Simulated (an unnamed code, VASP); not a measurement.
## Si8N in VASP and in the unnamed code

INCAR

```
PREC = Accurate
ENCUT = 520
EDIFF = 1E-6
ISMEAR = 0
SIGMA = 0.15
LREAL = False
LASPH = True
NELM = 120
ALGO = Normal
ISIF = 2
LWAVE = False
LCHARG = True
GGA = PE
LELF = True
LVHAR = True
NBANDS = 28
GGA_COMPAT = False
```

Contents of KPOINTS:

```
regular mesh
0
Gamma
  6 6 6
```

The input POSCAR:

```
Si8N
1.0
    4.7218258405      2.7261474201      1.8874557466
   -4.7218258405      2.7261474201      1.8874557466
    0.0000000000     -5.4522948402      1.8874557466
Si N
8 1
Direct
    0.0198044603      0.7179030939      0.5216794332
    0.9801955397      0.2820969061      0.4783205668
    0.7140043589      0.7140043589      0.7140043589
    0.2820969061      0.4783205668      0.9801955397
    0.4783205668      0.9801955397      0.2820969061
    0.7179030939      0.5216794332      0.0198044603
    0.2859956411      0.2859956411      0.2859956411
    0.5216794332      0.0198044603      0.7179030939
    0.3012364272     -0.1449872335     -1.0635288730
```

Input for the unnamed code:

```yaml
crystal:
  lattice:
    - [4.7218258405, 2.7261474201, 1.8874557466]
    - [-4.7218258405, 2.7261474201, 1.8874557466]
    - [0.0, -5.4522948402, 1.8874557466]
  atoms:
    - { symbol: Si, position: [0.0198044603, 0.7179030939, 0.5216794332] }
    - { symbol: Si, position: [0.9801955397, 0.2820969061, 0.4783205668] }
    - { symbol: Si, position: [0.7140043589, 0.7140043589, 0.7140043589] }
    - { symbol: Si, position: [0.2820969061, 0.4783205668, 0.9801955397] }
    - { symbol: Si, position: [0.4783205668, 0.9801955397, 0.2820969061] }
    - { symbol: Si, position: [0.7179030939, 0.5216794332, 0.0198044603] }
    - { symbol: Si, position: [0.2859956411, 0.2859956411, 0.2859956411] }
    - { symbol: Si, position: [0.5216794332, 0.0198044603, 0.7179030939] }
    - { symbol: "N", position: [0.3012364272, -0.1449872335, -1.063528873] }
basis:
  ecutwfc: 420
kpoints:
  mp_grid: { grid: [6, 6, 6] }
hamiltonian:
  xc: pbe
  pseudopotentials: { kind: paw, paw: { folder: soft_1 } }
scf:
  occupations: { method: gaussian, width: 0.15 }
output:
  forces: true
  stress: true
  eigenvalues: true
  write_density: true
  write_potential: true
  elf: true
  volumetric_format: npy
```

Alike in both runs: task single point; functional PBE; k mesh 6 × 6 × 6; occupations gaussian, width 0.15 eV; no spin polarisation.

```csv
,VASP,unnamed code
version,VASP 6.6.1,unnamed code
potentials or method,"VASP PAW PBE potentials, release 64 (Si, N)","scalar-relativistic, plane waves, PAW"
plane-wave cutoff (eV),520,420
valence electrons in the cell,37,37
```

```csv
,VASP,unnamed code,unnamed code less VASP
gap on the k mesh at the Fermi level (eV),none,none,-
pressure (GPa),4.8,4.9,+0.08
"traceless stress, the component that is largest in VASP (GPa)",3.95,3.95,-0.002
rms of the force components (eV/Å),0.948,0.943,-0.0050
```

Atom by atom the forces differ by 0.007 eV/Å (rms over components). A gap of «none» marks a metal or a gap that the smearing closes.

Run times:

- unnamed code: 17 s of wall time on 4 threads of an Arm Neoverse V1, started by `dft run input.yaml --threads 4 --pin off --max-ram 8192MiB --backend cpu --events-out ev --progress --plain --runs-dir out`.

Each run was timed once on a host shared with other jobs, which can slow it. A run may also have computed things that aren't shown. The unnamed code was a development build.
